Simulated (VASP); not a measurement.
Input of a VASP 6.6.1 run:

The input INCAR:

```
SYSTEM = SbP
PREC = Accurate
ENCUT = 500
EDIFF = 1E-6
ISMEAR = 0
SIGMA = 0.2
LREAL = .False.
LASPH = .True.
NELM = 120
ALGO = Normal
ISIF = 2
LWAVE = .False.
LCHARG = .False.
GGA = PE
NBANDS = 24
GGA_COMPAT = .False.
```

KPOINTS

```
Automatic mesh
0
Gamma
  3 3 3
  0 0 0
```

File POSCAR:

```
SbP
1.0
    5.4149539746      0.0000000000      0.0000000000
    0.0000000000      5.4149539746      0.0000000000
    0.0000000000      0.0000000000      5.4149539746
Sb P
3 3
Direct
    0.0000000000      0.5000000000      0.5000000000
    0.5000000000      0.0000000000      0.5000000000
    0.5000000000      0.5000000000      0.0000000000
    0.5000000000      0.0000000000      0.0000000000
    0.0000000000      0.5000000000      0.0000000000
    0.0000000000      0.0000000000      0.5000000000
```

Potentials or basis: VASP PAW PBE potentials, release 64 (Sb, P).

Run with:

```console
$ cat potpaw_PBE.64/Sb/POTCAR potpaw_PBE.64/P/POTCAR > POTCAR
$ mpirun -np 1 vasp_std > vasp.out
```

Estimate the band gap on the k mesh.

zero (bands 15 and 16 overlap by 0.84 eV).

Predict the pressure.

-0.1 GPa.

Caveat: the k points lie up to 0.39 Å⁻¹ apart, too coarse for converged energies and pressures of a metal; spin-orbit coupling is left out, which moves the levels of the heavy elements.

Run time: the PBE single point behind this (6 atoms in its input) needed 16 s (wall time) on one MPI rank of Intel Xeon 8481C. The host was shared with other jobs.
